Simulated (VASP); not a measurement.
Runs of VASP 6.6.1 on CoO. The structure is that of space group Fm-3m (No. 225), or close to it. The cells are those of the table. 

```tsv
task	level	potentials or basis	cell	cutoff (eV)	gap on the mesh (eV)	pressure (GPa)	moment (μB)
single point	PBE	VASP PAW PBE potentials, release 64 (Co_sv, O_h)	a = 2.953 Å, angles 60.0°, 2 atoms	1340	none	(b)	2.76
single point	r2SCAN	VASP PAW PBE potentials, release 64 (Co, O)	a = 2.978 Å, angles 60.0°, 2 atoms	660	none	-0.5	3.00
relaxation of cell and atoms	r2SCAN	VASP PAW PBE potentials, release 64 (Co, O)	relaxed from a = 3.014 Å, angles 60.0°, 2 atoms	660	none	0.0	3.00
single point	PBE	VASP PAW PBE potentials, release 64 (Co_sv, O_h)	a = 3.034 Å, angles 60.0°, 2 atoms	1340	none	-5.8	2.96
single point	PBE	VASP PAW PBE potentials, release 64 (Co_sv, O_h)	a = 3.074 Å, angles 60.0°, 2 atoms	1340	none	-11.0	2.99
single point	PBE	VASP PAW PBE potentials, release 64 (Co_sv, O_h)	a = 3.014 Å, angles 60.0°, 2 atoms	1340	none	-2.9	(a)
```

Alike in all rows: spin collinear, ferromagnetic start; k mesh 11 × 11 × 11; smearing fermi-dirac 0.05 eV.

Task: Fill in the values left out.

Result: (a) 2.92; (b) 8.7.

Caveats: a cell with one magnetic atom can't hold antiferromagnetic order, which such compounds often take; semilocal functionals often make such compounds metallic where correlation or magnetic order opens a gap, which also shifts bond lengths; the PAW data sets were made with another functional, which shifts forces and pressure a little (at least some runs); the cell stands under tension (at least some runs); the cell stands under pressure (at least some runs).

A gap of «none» marks levels without a gap at the run's occupations.

The runs don't all hold the same shells in valence.

Wall time of the runs with 2 atoms in the input: PBE single point (4 runs), 3.4 to 3.9 min each; r2SCAN single point, 8.4 min; r2SCAN cell relaxation, 16 min. They ran on one MPI rank of various AMD EPYC and Intel Xeon processors. Launch command: `mpirun -np 1 vasp_std > vasp.out`. The times give a sense of scale, and aren't a controlled comparison. The hosts were shared with other jobs, which can slow a run.
